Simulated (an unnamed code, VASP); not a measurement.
**ZrC: VASP beside the unnamed code**

```
Zr C
1.0
     0.00000    2.54552    2.54552
     2.54552    0.00000    2.54552
     2.54552    2.54552    0.00000
Zr C
1 1
Cartesian
  2.5455 2.5455 2.5455
  3.8183 3.8183 3.8183
```

Alike in both runs: task single point; functional r2SCAN-based global hybrid with a share of 0.1 of exact exchange; k mesh 5 × 5 × 5; occupations fermi-dirac, width 0.05 eV; no spin polarisation.

|  | VASP | unnamed code |
| --- | --- | --- |
| version | VASP 6.6.1 | unnamed code |
| potentials or method | VASP PAW PBE potentials, release 64 (Zr_sv, C) | unnamed-code PAW |
| plane-wave cutoff (eV) | 520 | 500 |
| valence electrons in the cell | 16 | 16 |

VASP gave:

```
gap on the k mesh at the Fermi level (eV) : 1.54
least direct gap on the mesh (eV)         : 1.54
pressure (GPa)                            : -0.3
```

What did the unnamed code give for the same quantities?

gap on the k mesh at the Fermi level (eV): 1.52; least direct gap on the mesh (eV): 1.52; pressure (GPa): -0.4.

VASP's potentials were made for PBE, not for r2SCAN-based global hybrid.

The k mesh is coarse, so the values compare programs but aren't converged. Noted on the unnamed code's run: odd divisions of the mesh miss points on the zone boundary, where band edges often lie, so the gap on the mesh can be too wide.

Cost of the runs:

|  | VASP | unnamed code |
| --- | --- | --- |
| wall time | not given | 11 s |
| run on | 1 core | 2 threads |
| processor | Intel Xeon 8259CL | Arm Neoverse V2 |
| launch command | `mpirun -np 1 vasp_std > vasp.out` | `dft run input.yaml --threads 2 --pin off --max-ram 5632MiB --backend cpu --events-out ev --progress --plain --runs-dir out` |

Each time is that of a single run on a host shared with other jobs, which can slow it. A time includes anything else that the run computed. The unnamed code was a development build.
